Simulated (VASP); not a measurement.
A run of VASP 6.6.1 is set up as follows.

The input INCAR:

```
ALGO = Normal
EDIFF = 1E-6
EDIFFG = -0.03
ENCUT = 520
GGA = CA
IBRION = 2
ISIF = 2
ISMEAR = -1
ISPIN = 2
KPAR = 4
LASPH = T
LCHARG = F
LMAXMIX = 4
LORBIT = 11
LREAL = F
LWAVE = F
MAGMOM = 1.5 1.5 0 0 0 0 0 0
NELM = 150
NSW = 80
PREC = Accurate
SIGMA = 0.05
```

KPOINTS

```
k-points
0
Gamma
  10 10 2
```

POSCAR

```
NiAgO2
1.0
    2.9991630000      0.0000000000      0.0000000000
   -1.4995810000      2.5973510000      0.0000000000
    0.0000000000      0.0000000000     12.3151270000
Ni Ag O
2 2 4
Direct
    0.0000000000      0.0000000000      0.5000000000
    0.0000000000      0.0000000000      0.0000000000
    0.6666666667      0.3333333333      0.7500000000
    0.3333333333      0.6666666667      0.2500000000
    0.3333333333      0.6666666667      0.4180620000
    0.6666666667      0.3333333333      0.9180620000
    0.6666666667      0.3333333333      0.5819380000
    0.3333333333      0.6666666667      0.0819380000
```

Potentials or basis: VASP PAW LDA potentials, release 64 (Ni, Ag, O).

Launch:

```console
$ cat potpaw_LDA.64/Ni/POTCAR potpaw_LDA.64/Ag/POTCAR potpaw_LDA.64/O/POTCAR > POTCAR
$ mpirun -np 4 vasp_std > vasp.out
```

(1) Predict the site moments.

(2) What does it give for the net moment?

## Answers

(1) Ni +0.25; Ag +0.01; O +0.04 μB.

(2) 0.71 μB per cell.

Timing: the LDA relaxation behind this (8 atoms in its input) took 2.3 min of wall time on 4 MPI ranks of Intel Xeon Platinum 8559C (Emerald Rapids). The host was shared with other jobs, which can slow a run.
